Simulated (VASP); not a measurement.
A run of VASP 6.6.1 is set up as follows.

File INCAR:

```
SYSTEM = AlGa2N2
PREC = Accurate
ENCUT = 520
EDIFF = 1E-6
ISMEAR = 0
SIGMA = 0.1
LREAL = .False.
LASPH = .True.
NELM = 60
ALGO = Normal
ISIF = 2
LWAVE = .False.
LCHARG = .False.
GGA = PE
NBANDS = 28
```

The input KPOINTS:

```
Automatic mesh
0
Gamma
  6 6 6
  0 0 0
```

POSCAR

```
AlGa2N2
1.0
   -1.9128911300      1.9128911300      4.6997968400
    1.9128911300     -1.9128911300      4.6997968400
    1.9128911300      1.9128911300     -4.6997968400
Al Ga N
1 2 2
Direct
    0.0000000000      0.0000000000      0.0000000000
    0.7500000000      0.2500000000      0.5000000000
    0.2500000000      0.7500000000      0.5000000000
    0.3880000100      0.3880000100      0.0000000000
    0.6119999900      0.6119999900      0.0000000000
```

Potentials or basis: VASP PAW PBE potentials, release 64 (Al, Ga_d, N).

Command:

```sh
$ cat potpaw_PBE.64/Al/POTCAR potpaw_PBE.64/Ga_d/POTCAR potpaw_PBE.64/N/POTCAR > POTCAR
$ mpirun -np 1 vasp_std > vasp.out
```

(1) Estimate the largest force.

(2) What does it give for the pressure?

(3) What does it give for the band gap on the k mesh?

Answers

(1) 1.992 eV/Å.

(2) -2.2 GPa.

(3) zero (an odd number of electrons rules out a gap without spin polarisation).

Caveat: forces of over 1 eV/Å act on the atoms, so gaps and moduli don't describe the material at rest.

Run time: the PBE single point behind this (5 atoms in its input) took 44 s on one MPI rank of Intel Xeon 6975P-C (Granite Rapids). The host was shared with other jobs, which can slow a run.
